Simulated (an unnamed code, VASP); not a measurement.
**Two plane-wave programs on Ga2SnO3**

```
CELL_PARAMETERS angstrom
-2.66911 2.66911 3.72398
2.66911 -2.66911 3.72398
2.66911 2.66911 -3.72398
ATOMIC_POSITIONS crystal
Ga 0.75000 0.25000 0.50000
Ga 0.25000 0.75000 0.50000
Sn 0.50000 0.50000 0.00000
O 0.50000 0.00000 0.50000
O 0.00000 0.50000 0.50000
O 0.00000 0.00000 0.00000
```

Alike in both runs: functional PBE; k mesh 10 × 10 × 10; occupations gaussian, width 0.1 eV; no spin polarisation.

The unnamed code relaxed the structure, and its values are those at the end. VASP's run is a single point on that final structure, the one shown.

```csv
,VASP,unnamed code
version,VASP 6.6.1,unnamed code
potentials or method,"VASP PAW PBE potentials, release 64 (Ga_d, Sn_d, O)","scalar-relativistic, plane waves, PAW"
plane-wave cutoff (eV),520,420
valence electrons in the cell,58,58
```

```csv
,VASP,unnamed code,unnamed code less VASP
gap on the k mesh at the Fermi level (eV),none,none,-
pressure (GPa),0.1,0.0,-0.11
```

A gap of «none» marks a metal or a gap that the smearing closes. With one functional, cell and mesh, what is left measures potentials, basis and numerics.

How long it took:

- unnamed code: 159 s of wall time on 1 thread of an Arm Neoverse V1, started by `dft run input.yaml --threads 1 --pin off --max-ram 2560MiB --backend cpu --events-out ev --progress --plain --runs-dir out`.

Each time is that of a single run on a shared host, so it is rough. The unnamed code's time covers its whole relaxation, of 6 steps. The unnamed code was a development build.
